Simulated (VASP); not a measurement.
# C in VASP: notebook

The runs below take C through single point, with PBEsol+D4, PBEsol.

Program: VASP 6.6.1. These are calculated values, not measurements. Logs are shortened: lines on timing, memory, paths and dates and some standing lists are left out, and cuts for length are marked.

## 1. The cell of the first run

The cell holds a slab with vacuum, 2 atoms: a = 2.459 Å, b = 2.459 Å, c = 23.800 Å, α = 90.00°, β = 90.00°, γ = 120.00°.

## 2. Single point, PBEsol+D4

File INCAR:

```
PREC     = Accurate       # precision mode
ENCUT    = 520            # plane-wave cutoff, eV
EDIFF    = 1E-6           # SCF threshold, eV
ISMEAR   = -4             # smearing method
SIGMA    = 0.1            # smearing width, eV
LREAL    = False          # projectors in reciprocal space
LASPH    = True           # aspherical terms in the spheres
NELM     = 120            # most SCF steps
ALGO     = Normal         # electronic algorithm
ISIF     = 2              # what is computed and relaxed
LWAVE    = False          # write WAVECAR
LCHARG   = False          # write CHGCAR
LDIPOL   = True         
IDIPOL   = 3            
DIPOL    = 0.5 0.5 0.378
GGA      = PS             # functional
IVDW     = 13             # dispersion correction
NBANDS   = 11             # bands
GGA_COMPAT= False        
NELMDL   = -8
```

File KPOINTS:

```
Automatic mesh
0
Gamma
  18 18 1
```

File POSCAR:

```
C
1.0
    2.4588430829      0.0000000000      0.0000000000
   -1.2294215414      2.1294205737      0.0000000000
    0.0000000000      0.0000000000     23.8000000000
C
2
Direct
    0.3333333333      0.6666666667      0.3781512605
    0.6666666667      0.3333333333      0.3781512605
```

Potentials or basis: VASP PAW PBE potentials, release 64 (C).

Started as:

```sh
> cat potpaw_PBE.64/C/POTCAR > POTCAR
> mpirun -np 1 vasp_std > vasp.out
```

OUTCAR:

```text
PREC = Accurate
   ENCUT = 520
   EDIFF = 1E-6
   ISMEAR = -4
   LREAL = False
   LASPH = True
   NELM = 120
   ISIF = 2
   GGA = PS
   IVDW = 13
   NELMDL = -8

 ion  position               nearest neighbor table
   1  0.333  0.667  0.378-   2 1.42   2 1.42   2 1.42
   2  0.667  0.333  0.378-   1 1.42   1 1.42   1 1.42

  LATTYP: Found a hexagonal cell.
 ALAT       =     2.4588430829
 C/A-ratio  =     9.6793488635

  Lattice vectors:

 A1 = (   2.4588430829,   0.0000000000,   0.0000000000)
 A2 = (  -1.2294215414,   2.1294205737,   0.0000000000)
 A3 = (   0.0000000000,   0.0000000000,  23.8000000000)

Analysis of symmetry for initial positions (statically):
=====================================================================
 Subroutine PRICEL returns:
 Original cell was already a primitive cell.

 Routine SETGRP: Setting up the symmetry group for a
 hexagonal supercell.

 Subroutine GETGRP returns: Found 24 space group operations
 (whereof 12 operations were pure point group operations)
 out of a pool of 24 trial point group operations.

The static configuration has the point symmetry C_6v.
 The point group associated with its full space group is D_6h.

Analysis of symmetry for dynamics (positions and initial velocities):
=====================================================================
 Subroutine PRICEL returns:
 Original cell was already a primitive cell.

 Routine SETGRP: Setting up the symmetry group for a
 hexagonal supercell.

 Subroutine GETGRP returns: Found 24 space group operations
 (whereof 12 operations were pure point group operations)
 out of a pool of 24 trial point group operations.

The dynamic configuration has the point symmetry C_6v.
 The point group associated with its full space group is D_6h.

 Subroutine INISYM returns: Found 24 space group operations
 (whereof 12 operations are pure point group operations),
 and found     1 'primitive' translations

----------------------------------------------------------------------------------------

                                     Primitive cell

  volume of cell :     124.6147

  direct lattice vectors                    reciprocal lattice vectors
     2.458843083  0.000000000  0.000000000     0.406695330  0.234805658  0.000000000
    -1.229421541  2.129420574  0.000000000     0.000000000  0.469611317  0.000000000
     0.000000000  0.000000000 23.800000000     0.000000000  0.000000000  0.042016807

  length of vectors
     2.458843083  2.458843083 23.800000000     0.469611317  0.469611317  0.042016807

  position of ions in fractional coordinates (direct lattice)
     0.333333333  0.666666667  0.378151260
     0.666666667  0.333333333  0.378151260

  ion indices of the primitive-cell ions
   primitive index   ion index
                 1           1
                 2           2

----------------------------------------------------------------------------------------

 KPOINTS: Automatic mesh

Automatic generation of k-mesh.
 Grid dimensions read from file:
 generate k-points for:   18   18    1

 Generating k-lattice:

  Cartesian coordinates                     Fractional coordinates (reciprocal lattice)
     0.022594185  0.013044759  0.000000000     0.055555556  0.000000000  0.000000000
     0.000000000  0.026089518  0.000000000     0.000000000  0.055555556  0.000000000
     0.000000000  0.000000000  0.042016807     0.000000000  0.000000000  1.000000000

  Length of vectors
     0.026089518  0.026089518  0.042016807

  Shift w.r.t. Gamma in fractional coordinates (k-lattice)
     0.000000000  0.000000000  0.000000000

 TETIRR: Found    169 inequivalent tetrahedra from     1944

 Subroutine IBZKPT returns following result:
 ===========================================

 Found     37 irreducible k-points:

 Following reciprocal coordinates:
            Coordinates               Weight
  0.000000  0.000000  0.000000      1.000000
  0.055556 -0.000000  0.000000      6.000000
  0.111111 -0.000000  0.000000      6.000000
  0.166667 -0.000000  0.000000      6.000000
  0.222222 -0.000000  0.000000      6.000000
  0.277778 -0.000000  0.000000      6.000000
[... 16 lines left out ...]
  0.333333  0.111111  0.000000     12.000000
  0.388889  0.111111  0.000000     12.000000
 [... further k-points ...]
   k-points           NKPTS =     37   k-points in BZ     NKDIM =     37   number of bands    NBANDS=     11
   number of dos      NEDOS =    301   number of ions     NIONS =      2
   total plane-waves  NPLWV =  58320
   dimension x,y,z NGX =    18 NGY =   18 NGZ =  180
   dimension x,y,z NGXF=    36 NGYF=   36 NGZF=  360
   ions per type =               2
   NGX,Y,Z   is equivalent  to a cutoff of  12.17, 12.17, 12.57 a.u.
   NGXF,Y,Z  is equivalent  to a cutoff of  24.34, 24.34, 25.15 a.u.
 SYSTEM =  unknown system
   PREC   = accura    normal or accurate (medium, high low for compatibility)
   ISTART =      0    job   : 0-new  1-cont  2-samecut
   ICHARG =      2    charge: 1-file 2-atom 10-const
   ISPIN  =      1    spin polarized calculation?
   LNONCOLLINEAR =      F non collinear calculations
   LSORBIT =      F    spin-orbit coupling
   LASPH  =      T    aspherical Exc in radial PAW
   ENCUT  =  520.0 eV  38.22 Ry    6.18 a.u.   4.57  4.57 44.25*2*pi/ulx,y,z
   NELM   =    120;   NELMIN=  2; NELMDL= -8     # of ELM steps
   EDIFF  = 0.1E-05   stopping-criterion for ELM
   LREAL  =      F    real-space projection
   EDIFFG = 0.1E-04   stopping-criterion for IOM
   NSW    =      0    number of steps for IOM
   IBRION =     -1    ionic relax: 0-MD 1-quasi-New 2-CG
   NFREE  =      0    steps in history (QN), initial steepest desc. (CG)
   ISIF   =      2    stress and relaxation
   ISYM   =      2    0-nonsym 1-usesym 2-fastsym
   POTIM  = 0.5000    time-step for ionic-motion
   TEBEG  =    0.0;   TEEND  =   0.0 temperature during run
   PSTRESS=    0.0 pullay stress
   NELECT =       8.0000    total number of electrons
   NUPDOWN=      -1.0000    fix difference up-down
   EMIN   =  10.00;   EMAX   =-10.00  energy-range for DOS
   EFERMI =   0.00;   METHOD = LEGACY
   ISMEAR =    -4;   SIGMA  =   0.10  broadening in eV -4-tet -1-fermi 0-gaus
   EFERMI_NEDOS =   21; number of points for ismear=-14 and -15
   IALGO  =     38    algorithm
   IMIX   =      4    mixing-type and parameters
     AMIX     =   0.40;   BMIX     =  1.00
     AMIX_MAG =   1.60;   BMIX_MAG =  1.00
  volume/ion in A,a.u.               =      62.31       420.47
  Fermi-wavevector in a.u.,A,eV,Ry     =   0.655514  1.238741  5.846399  0.429698
  Thomas-Fermi vector in A             =   1.726413
   LORBIT       =      0    0 simple, 1 ext, 2 COOP (PROOUT), +10 PAW based schemes
   GGA     = PS    functional components
   LHFCALC =     F    Hartree Fock is set to
   AEXX    =    0.0000 exact exchange contribution
   IVDW    =    13    specifies the selected vdW correction
   LEPSILON=     F    determine dielectric tensor
   LRPA    =     F    only Hartree local field effects (RPA)
 non-spin polarized calculation
 Fermi weights with tetrahedron method witout Bloechl corrections
  energy-cutoff  :      520.00
  volume of cell :      124.61
 maximum number of plane-waves:      3410
   NGX =  9   NGY =  9   NGZ = 89

 dipolmoment           0.000000      0.000000     -0.000000 electrons x Angstroem

 number of electron       7.9999997 magnetization

 dipolmoment           0.000000      0.000000      0.000000 electrons x Angstroem

 Free energy of the ion-electron system (eV)
  ---------------------------------------------------
  ext. energy  EPLUGINS =         0.00000000
  ---------------------------------------------------
  free energy    TOTEN  =       -19.28190207 eV

  energy without entropy =      -19.28190207  energy(sigma->0) =      -19.28190207

 E-fermi :  -3.0351     XC(G=0):  -1.8290

 val. band max:       -3.0350898219   @ k =   0.3333   0.3333   0.0000
 cond. band min:      -3.0350898171   @ k =   0.3333   0.3333   0.0000
 fundamental gap:      0.0000000048
 Fermi energy:        -3.0350790877

 k-point     1 :       0.0000    0.0000    0.0000
  band No.  band energies     occupation
      1     -22.5892      2.00000
      2     -10.7426      2.00000
      3      -6.0380      2.00000
      4      -6.0380      2.00000
      5       0.3419      0.00000
      6       1.1170      0.00000
      7       1.3447      0.00000
      8       1.9493      0.00000
      9       2.2831      0.00000
     10       3.4045      0.00000
     11       3.8356      0.00000

 k-point     2 :       0.0556   -0.0000    0.0000
  band No.  band energies     occupation
      1     -22.5159      2.00000
      2     -10.6546      2.00000
      3      -6.3366      2.00000
      4      -6.1972      2.00000
      5       0.4412      0.00000
      6       1.2181      0.00000
      7       1.4469      0.00000
      8       2.0508      0.00000
      9       2.3844      0.00000
     10       3.5054      0.00000
     11       3.9358      0.00000

 k-point     3 :       0.1111   -0.0000    0.0000
  band No.  band energies     occupation
      1     -22.2961      2.00000
      2     -10.3916      2.00000
      3      -7.1570      2.00000
      4      -6.6196      2.00000
      5       0.7392      0.00000
      6       1.5212      0.00000
      7       1.7535      0.00000
      8       2.3553      0.00000
      9       2.6886      0.00000
     10       3.8078      0.00000
     11       4.2359      0.00000
[... 267 lines left out ...]
 k-point    23 :       0.3333    0.1111    0.0000
  band No.  band energies     occupation
      1     -18.8704      2.00000
      2     -13.9534      2.00000
      3     -10.0659      2.00000
      4      -6.5036      2.00000
      5       0.3002      0.00000
      6       5.4489      0.00000
      7       5.8192      0.00000
      8       6.3181      0.00000
      9       6.6603      0.00000
     10       7.1978      0.00000
     11       7.5597      0.00000

 k-point    24 :       0.3889    0.1111    0.0000
  band No.  band energies     occupation
      1     -17.8659      2.00000
      2     -15.2588      2.00000
      3     -10.2914      2.00000
      4      -5.5932      2.00000
      5      -0.9037      0.00000
      6       5.6677      0.00000
      7       6.9482      0.00000
      8       7.7514      0.00000
      9       8.1917      0.00000
     10       8.6755      0.00000
     11       9.0708      0.00000

 [... further k-points ...]

------------------------ aborting loop because EDIFF is reached ----------------------------------------

 vacuum level on the upper side and lower side of the slab       (xc-potential included)        -0.009        -0.009

  DFT-D4 for vdW energy calculation

  Edisp (eV):   -0.09758

  FORCE on cell =-STRESS in cart. coord.  units (eV):
  Direction    XX          YY          ZZ          XY          YZ          ZX
  --------------------------------------------------------------------------------------
  -------------------------------------------------------------------------------------
  Total       0.01177     0.01177    -0.01064     0.00000    -0.00000     0.00000
  in kB       0.15132     0.15132    -0.13680     0.00000    -0.00000     0.00000
  external pressure =        0.06 kB  Pullay stress =        0.00 kB

 VOLUME and BASIS-vectors are now :
 -----------------------------------------------------------------------------
  energy-cutoff  :      520.00
  volume of cell :      124.61
      direct lattice vectors                 reciprocal lattice vectors
     2.458843083  0.000000000  0.000000000     0.406695330  0.234805658  0.000000000
    -1.229421541  2.129420574  0.000000000     0.000000000  0.469611317  0.000000000
     0.000000000  0.000000000 23.800000000     0.000000000  0.000000000  0.042016807

 POSITION                                       TOTAL-FORCE (eV/Angst)
 -----------------------------------------------------------------------------------
     -0.00000      1.41961      9.00000         0.000000      0.000000      0.000000
      1.22942      0.70981      9.00000        -0.000000     -0.000000      0.000000
 -----------------------------------------------------------------------------------
    total drift:                               -0.000000     -0.000000      0.000003

  FREE ENERGIE OF THE ION-ELECTRON SYSTEM (eV)
  ---------------------------------------------------
  free  energy   TOTEN  =       -19.3794842938 eV

  energy  without entropy=      -19.3794842938  energy(sigma->0) =      -19.37948429

 vacuum level on the upper side and lower side of the slab         1.261         1.261
```

Run time: 60 s. Hardware: 1 thread of Intel Xeon (Emerald Rapids), shared host; peak memory 0.23 GiB.

What came out:

| Item | Value |
| --- | --- |
| Free energy | -19.3795 eV |
| Band gap on the k mesh | zero (filled and empty bands touch) |
| Dispersion energy per atom | -0.049 eV |

Caveat: the PAW data sets were made with another functional, which shifts forces and pressure a little; tetrahedron occupations give inexact forces and stress in metals.

## 3. Single point, PBEsol, collinear spin

This run uses another cell than the first one.

File INCAR:

```
PREC = Accurate ; ENCUT = 520
EDIFF = 1E-6 ; ISMEAR = 0
SIGMA = 0.1 ; LREAL = False
LASPH = True ; NELM = 200
ALGO = Normal ; ISIF = 2
LWAVE = False ; LCHARG = False
ISPIN = 2 ; MAGMOM = 1 1
LORBIT = 11 ; LDIPOL = True
IDIPOL = 3 ; DIPOL = 0.5 0.5 0.500
GGA = PS ; NBANDS = 15
GGA_COMPAT = False ; NELMDL = -8
```

File KPOINTS:

```
Automatic mesh
0
Gamma
  12 12 1
```

File POSCAR:

```
C
1.0
    2.4747540000      0.0000000000      0.0000000000
   -1.2373770000      2.1432000000      0.0000000000
    0.0000000000      0.0000000000     18.0000000000
C
2
Direct
    0.3333333300      0.6666666700      0.5000000000
    0.6666666700      0.3333333300      0.5000000000
```

Potentials or basis: VASP PAW PBE potentials, release 64 (C).

Started as:

```sh
> cat potpaw_PBE.64/C/POTCAR > POTCAR
> mpirun -np 1 vasp_std > vasp.out
```

Wall time 75 s (1 thread of Intel Xeon 8481C, shared host); peak memory 0.24 GiB.

Results (log left out):

```
Free energy                                           : -19.2742 eV
Band gap on the k mesh                                : zero (filled and empty bands touch)
Net moment                                            : 0.00 μB per cell
Valence electrons inside the program's atomic spheres : C 2.63
```

Levels at points of the mesh, in eV from the Fermi level:
Spin up:
```
           k point  band 1  band 2  band 3  band 4  band 5  band 6  band 7  band 8
(0.00, 0.00, 0.00)  -19.40   -7.58   -3.01   -3.01    3.43    4.25    4.62    5.86
(0.50, 0.00, 0.00)  -14.17  -13.17   -6.37   -2.34    1.65    7.24   11.21   11.35
```
Spin down:
```
           k point  band 1  band 2  band 3  band 4  band 5  band 6  band 7  band 8
(0.00, 0.00, 0.00)  -19.40   -7.58   -3.01   -3.01    3.43    4.26    4.52    5.83
(0.50, 0.00, 0.00)  -14.17  -13.17   -6.37   -2.34    1.65    7.24   11.21   11.35
```

Caveat: the PAW data sets were made with another functional, which shifts forces and pressure a little.
